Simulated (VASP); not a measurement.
# Al2O3 (R3m) in VASP: single point with PBEsol

Aim: the single point of Al2O3 with PBEsol.

Program: VASP 6.6.1. These are calculated values, not measurements. Logs are shortened: lines on timing, memory, paths and dates and some standing lists are left out, and cuts for length are marked.

### Step 1. The cell of the first run

The structure is trigonal, space group R3m (No. 160). The conventional cell has a = 3.002 Å, b = 3.002 Å, c = 17.300 Å, α = 90.00°, β = 90.00°, γ = 120.00°. Within 2.6 Å of Al (site symmetry 3m) lie 6 O at 1.96 to 1.98 Å. Within 2.3 Å of Al (site symmetry 3m) lie 5 O at 1.73 to 1.96 Å. O (site symmetry 3m) has 3 Al at 1.73 Å within 2.3 Å. O (site symmetry 3m) has 4 Al at 1.92 to 1.98 Å and 6 O at 2.56 to 2.61 Å within 2.7 Å. Within 2.6 Å of O (site symmetry 3m) lie 4 Al at 1.96 Å and 6 O at 2.56 to 2.60 Å.

### Step 2. Single point, PBEsol

File INCAR:

```
  ALGO = Normal
  EDIFF = 1E-6
  ENCUT = 600
  GGA = PS
  GGA_COMPAT = False
  ISIF = 2
  ISMEAR = 0
  LASPH = True
  LCHARG = False
  LREAL = False
  LWAVE = False
  NBANDS = 20
  NELM = 120
  PREC = Accurate
  SIGMA = 0.02
```

File KPOINTS:

```
k-points
0
Gamma
  12 12 12
```

File POSCAR:

```
Al2O3
1.0
    1.5008432480      0.8665122532      5.7667137800
   -1.5008432480      0.8665122532      5.7667137800
    0.0000000000     -1.7330245065      5.7667137800
Al O
2 3
Direct
    0.8070612800      0.8070612800      0.8070612800
    0.3067396100      0.3067396100      0.3067396100
    0.9718274100      0.9718274100      0.9718274100
    0.4178758700      0.4178758700      0.4178758700
    0.1934948100      0.1934948100      0.1934948100
```

Potentials or basis: VASP PAW PBE potentials, release 64 (Al, O).

On the command line:

```
$ cat potpaw_PBE.64/Al/POTCAR potpaw_PBE.64/O/POTCAR > POTCAR
$ mpirun -np 1 vasp_std > vasp.out
```

OUTCAR:

```text
EDIFF = 1E-6
   ENCUT = 600
   GGA = PS
   ISIF = 2
   ISMEAR = 0
   LASPH = True
   LREAL = False
   NELM = 120
   PREC = Accurate

 ion  position               nearest neighbor table
   1  0.807  0.807  0.807-   5 1.96   5 1.96   5 1.96   4 1.98   4 1.98   4 1.98   2 3.36   2 3.36
                             2 3.36
   2  0.307  0.307  0.307-   3 1.73   3 1.73   3 1.73   4 1.92   5 1.96   1 3.36   1 3.36   1 3.36

   3  0.972  0.972  0.972-   2 1.73   2 1.73   2 1.73
   4  0.418  0.418  0.418-   2 1.92   1 1.98   1 1.98   1 1.98
   5  0.193  0.193  0.193-   2 1.96   1 1.96   1 1.96   1 1.96

  LATTYP: Found a trigonal (rhomboedric) cell.
 ALAT       =     6.0214916558
 COS(alpha) =     0.8757511181

  Lattice vectors:

 A1 = (   1.5008432480,   0.8665122532,   5.7667137800)
 A2 = (  -1.5008432480,   0.8665122532,   5.7667137800)
 A3 = (   0.0000000000,  -1.7330245065,   5.7667137800)

Analysis of symmetry for initial positions (statically):
=====================================================================
 Subroutine PRICEL returns:
 Original cell was already a primitive cell.

 Routine SETGRP: Setting up the symmetry group for a
 trigonal (rhombohedral) supercell.

 Subroutine GETGRP returns: Found  6 space group operations
 (whereof  6 operations were pure point group operations)
 out of a pool of 12 trial point group operations.

The static configuration has the point symmetry C_3v.

Analysis of symmetry for dynamics (positions and initial velocities):
=====================================================================
 Subroutine PRICEL returns:
 Original cell was already a primitive cell.

 Routine SETGRP: Setting up the symmetry group for a
 trigonal (rhombohedral) supercell.

 Subroutine GETGRP returns: Found  6 space group operations
 (whereof  6 operations were pure point group operations)
 out of a pool of 12 trial point group operations.

The dynamic configuration has the point symmetry C_3v.

 Subroutine INISYM returns: Found  6 space group operations
 (whereof  6 operations are pure point group operations),
 and found     1 'primitive' translations

----------------------------------------------------------------------------------------

                                     Primitive cell

  volume of cell :      44.9976

  direct lattice vectors                    reciprocal lattice vectors
     1.500843248  0.866512253  5.766713780     0.333146050  0.192341962  0.057802996
    -1.500843248  0.866512253  5.766713780    -0.333146050  0.192341962  0.057802996
     0.000000000 -1.733024507  5.766713780     0.000000000 -0.384683923  0.057802996

  length of vectors
     6.021491656  6.021491656  6.021491656     0.389002452  0.389002452  0.389002452

  position of ions in fractional coordinates (direct lattice)
     0.807061280  0.807061280  0.807061280
     0.306739610  0.306739610  0.306739610
     0.971827410  0.971827410  0.971827410
     0.417875870  0.417875870  0.417875870
     0.193494810  0.193494810  0.193494810

  ion indices of the primitive-cell ions
   primitive index   ion index
                 1           1
                 2           2
                 3           3
                 4           4
                 5           5

----------------------------------------------------------------------------------------

 KPOINTS: k-points

Automatic generation of k-mesh.
 Grid dimensions read from file:
 generate k-points for:   12   12   12

 Generating k-lattice:

  Cartesian coordinates                     Fractional coordinates (reciprocal lattice)
     0.027762171  0.016028497  0.004816916     0.083333333  0.000000000  0.000000000
    -0.027762171  0.016028497  0.004816916     0.000000000  0.083333333  0.000000000
     0.000000000 -0.032056994  0.004816916     0.000000000  0.000000000  0.083333333

  Length of vectors
     0.032416871  0.032416871  0.032416871

  Shift w.r.t. Gamma in fractional coordinates (k-lattice)
     0.000000000  0.000000000  0.000000000

 Subroutine IBZKPT returns following result:
 ===========================================

 Found    189 irreducible k-points:

 Following reciprocal coordinates:
            Coordinates               Weight
  0.000000  0.000000  0.000000      1.000000
  0.083333  0.000000 -0.000000      6.000000
  0.166667  0.000000 -0.000000      6.000000
  0.250000 -0.000000 -0.000000      6.000000
  0.333333 -0.000000 -0.000000      6.000000
  0.416667 -0.000000 -0.000000      6.000000
[... 16 lines left out ...]
  0.500000  0.166667  0.000000     12.000000
 -0.416667  0.166667  0.000000     12.000000
 [... further k-points ...]
   k-points           NKPTS =    189   k-points in BZ     NKDIM =    189   number of bands    NBANDS=     20
   number of dos      NEDOS =    301   number of ions     NIONS =      5
   total plane-waves  NPLWV = 110592
   dimension x,y,z NGX =    48 NGY =   48 NGZ =   48
   dimension x,y,z NGXF=    96 NGYF=   96 NGZF=   96
   ions per type =               2   3
   NGX,Y,Z   is equivalent  to a cutoff of  13.25, 13.25, 13.25 a.u.
   NGXF,Y,Z  is equivalent  to a cutoff of  26.50, 26.50, 26.50 a.u.
 SYSTEM =  unknown system
   PREC   = accura    normal or accurate (medium, high low for compatibility)
   ISTART =      0    job   : 0-new  1-cont  2-samecut
   ICHARG =      2    charge: 1-file 2-atom 10-const
   ISPIN  =      1    spin polarized calculation?
   LNONCOLLINEAR =      F non collinear calculations
   LSORBIT =      F    spin-orbit coupling
   LASPH  =      T    aspherical Exc in radial PAW
   ENCUT  =  600.0 eV  44.10 Ry    6.64 a.u.  12.03 12.03 12.03*2*pi/ulx,y,z
   NELM   =    120;   NELMIN=  2; NELMDL= -5     # of ELM steps
   EDIFF  = 0.1E-05   stopping-criterion for ELM
   LREAL  =      F    real-space projection
   EDIFFG = 0.1E-04   stopping-criterion for IOM
   NSW    =      0    number of steps for IOM
   IBRION =     -1    ionic relax: 0-MD 1-quasi-New 2-CG
   NFREE  =      0    steps in history (QN), initial steepest desc. (CG)
   ISIF   =      2    stress and relaxation
   ISYM   =      2    0-nonsym 1-usesym 2-fastsym
   POTIM  = 0.5000    time-step for ionic-motion
   TEBEG  =    0.0;   TEEND  =   0.0 temperature during run
   PSTRESS=    0.0 pullay stress
   NELECT =      24.0000    total number of electrons
   NUPDOWN=      -1.0000    fix difference up-down
   EMIN   =  10.00;   EMAX   =-10.00  energy-range for DOS
   EFERMI =   0.00;   METHOD = LEGACY
   ISMEAR =     0;   SIGMA  =   0.02  broadening in eV -4-tet -1-fermi 0-gaus
   EFERMI_NEDOS =   21; number of points for ismear=-14 and -15
   IALGO  =     38    algorithm
   IMIX   =      4    mixing-type and parameters
     AMIX     =   0.40;   BMIX     =  1.00
     AMIX_MAG =   1.60;   BMIX_MAG =  1.00
  volume/ion in A,a.u.               =       9.00        60.73
  Fermi-wavevector in a.u.,A,eV,Ry     =   1.327645  2.508886 23.982196  1.762642
  Thomas-Fermi vector in A             =   2.456942
   LORBIT       =      0    0 simple, 1 ext, 2 COOP (PROOUT), +10 PAW based schemes
   GGA     = PS    functional components
   LHFCALC =     F    Hartree Fock is set to
   AEXX    =    0.0000 exact exchange contribution
   IVDW    =     0    specifies the selected vdW correction
   LEPSILON=     F    determine dielectric tensor
   LRPA    =     F    only Hartree local field effects (RPA)
 non-spin polarized calculation
 Gauss-broadening in eV      SIGMA  =   0.02
  energy-cutoff  :      600.00
  volume of cell :       45.00
 maximum number of plane-waves:      1527
   NGX = 23   NGY = 23   NGZ = 23

 number of electron      24.0000000 magnetization

 Free energy of the ion-electron system (eV)
  ---------------------------------------------------
  ext. energy  EPLUGINS =         0.00000000
  ---------------------------------------------------
  free energy    TOTEN  =       -38.79169741 eV

  energy without entropy =      -38.79169741  energy(sigma->0) =      -38.79169741

 E-fermi :   6.3929     XC(G=0): -11.6124

 val. band max:        6.2302745775   @ k =   0.0000   0.0000   0.0000
 cond. band min:      10.4140546500   @ k =   0.0000   0.0000   0.0000
 fundamental gap:      4.1837800724
 Fermi energy:         6.3928551248

 k-point     1 :       0.0000    0.0000    0.0000
  band No.  band energies     occupation
      1     -13.5780      2.00000
      2     -11.7956      2.00000
      3     -10.6370      2.00000
      4       1.1517      2.00000
      5       1.7112      2.00000
      6       2.3262      2.00000
[... 12 lines left out ...]
     19      20.0858      0.00000
     20      20.0858      0.00000

 k-point     2 :       0.0833    0.0000   -0.0000
  band No.  band energies     occupation
      1     -13.5046      2.00000
      2     -11.7551      2.00000
      3     -10.6063      2.00000
      4       0.9577      2.00000
      5       1.6619      2.00000
      6       2.2810      2.00000
[... 12 lines left out ...]
     19      20.2039      0.00000
     20      20.2816      0.00000

 k-point     3 :       0.1667    0.0000   -0.0000
  band No.  band energies     occupation
      1     -13.2945      2.00000
      2     -11.6397      2.00000
      3     -10.5287      2.00000
      4       0.4899      2.00000
      5       1.4446      2.00000
      6       2.1614      2.00000
[... 12 lines left out ...]
     19      19.6865      0.00000
     20      20.8136      0.00000

 k-point     4 :       0.2500   -0.0000   -0.0000
  band No.  band energies     occupation
      1     -12.9808      2.00000
      2     -11.4675      2.00000
      3     -10.4442      2.00000
      4      -0.1106      2.00000
      5       1.1006      2.00000
      6       2.0064      2.00000
[... 429 lines left out ...]
 k-point    23 :       0.5000    0.1667    0.0000
  band No.  band energies     occupation
      1     -12.2276      2.00000
      2     -11.0119      2.00000
      3     -10.4434      2.00000
      4      -0.8592      2.00000
      5       0.4070      2.00000
      6       1.2113      2.00000
[... 12 lines left out ...]
     19      19.8658      0.00000
     20      20.6908      0.00000

 k-point    24 :      -0.4167    0.1667    0.0000
  band No.  band energies     occupation
      1     -12.1328      2.00000
      2     -10.9017      2.00000
      3     -10.4978      2.00000
      4      -0.9905      2.00000
      5       0.3134      2.00000
      6       0.9637      2.00000
[... 12 lines left out ...]
     19      20.0766      0.00000
     20      20.7936      0.00000

 [... further k-points ...]

------------------------ aborting loop because EDIFF is reached ----------------------------------------

  FORCE on cell =-STRESS in cart. coord.  units (eV):
  Direction    XX          YY          ZZ          XY          YZ          ZX
  --------------------------------------------------------------------------------------
  -------------------------------------------------------------------------------------
  Total        0.8786037      0.8786037      0.3402869      0.0000000     -0.0000000      0.0000000
  in kB       31.2833977     31.2833977     12.1161927      0.0000000     -0.0000000      0.0000000
  external PRESSURE =      24.8943294 kB  Pullay stress =       0.0000000 kB

 VOLUME and BASIS-vectors are now :
 -----------------------------------------------------------------------------
  energy-cutoff  :      600.00
  volume of cell :       45.00
      direct lattice vectors                 reciprocal lattice vectors
     1.500843248  0.866512253  5.766713780     0.333146050  0.192341962  0.057802996
    -1.500843248  0.866512253  5.766713780    -0.333146050  0.192341962  0.057802996
     0.000000000 -1.733024507  5.766713780     0.000000000 -0.384683923  0.057802996

 POSITION                                       TOTAL-FORCE (eV/Angst)
 -----------------------------------------------------------------------------------
      0.00000     -0.00000     13.96227         0.000000      0.000000     -0.019576
      0.00000     -0.00000      5.30664         0.000000      0.000000     -0.000253
      0.00000     -0.00000     16.81275         0.000000      0.000000     -0.011923
      0.00000     -0.00000      7.22931         0.000000      0.000000     -0.027502
      0.00000     -0.00000      3.34749         0.000000     -0.000000      0.059254
 -----------------------------------------------------------------------------------
    total drift:                                0.000000     -0.000000     -0.000073

  FREE ENERGIE OF THE ION-ELECTRON SYSTEM (eV)
  ---------------------------------------------------
  free  energy   TOTEN  =       -38.7916974136 eV

  energy  without entropy=      -38.7916974136  energy(sigma->0) =      -38.79169741
```

Wall time 7.1 min (1 thread of AMD EPYC 7R13 (Zen 3), shared host); peak memory 0.38 GiB.

Results:

| Property | Result |
| --- | --- |
| Free energy | -38.7917 eV |
| Pressure | 2.5 GPa |
| Largest force | 0.059 eV/Å |
| Band gap on the k mesh | 4.18 eV |

Forces in eV/Å, atoms in the order of the input:
```
Al   0.000  0.000 -0.020
Al   0.000  0.000  0.000
O    0.000  0.000 -0.012
O    0.000  0.000 -0.028
O    0.000  0.000  0.059
```

Stress tensor (GPa, compression positive):
```
3.13 0.00 0.00
0.00 3.13 0.00
0.00 0.00 1.21
```

Levels at points of the mesh, in eV from the valence-band top:
| k point | band 8 | band 9 | band 10 | band 11 | band 12 | band 13 | band 14 | band 15 | band 16 | band 17 |
| --- | --- | --- | --- | --- | --- | --- | --- | --- | --- | --- |
| (0.00, 0.00, 0.00) | -1.93 | -1.93 | -1.03 | -1.03 | 0.00 | 4.18 | 7.56 | 7.75 | 12.39 | 12.39 |
| (0.50, 0.00, 0.00) | -3.04 | -2.95 | -2.38 | -1.15 | -0.90 | 6.78 | 7.99 | 9.46 | 11.44 | 12.32 |
| (0.50, 0.50, 0.00) | -2.67 | -2.59 | -2.40 | -1.45 | -1.21 | 6.58 | 8.05 | 9.08 | 11.74 | 12.47 |
| (0.50, 0.50, 0.50) | -1.86 | -1.86 | -1.83 | -1.09 | -1.09 | 5.66 | 6.40 | 7.53 | 12.32 | 12.32 |

Caveat: the PAW data sets were made with another functional, which shifts forces and pressure a little.
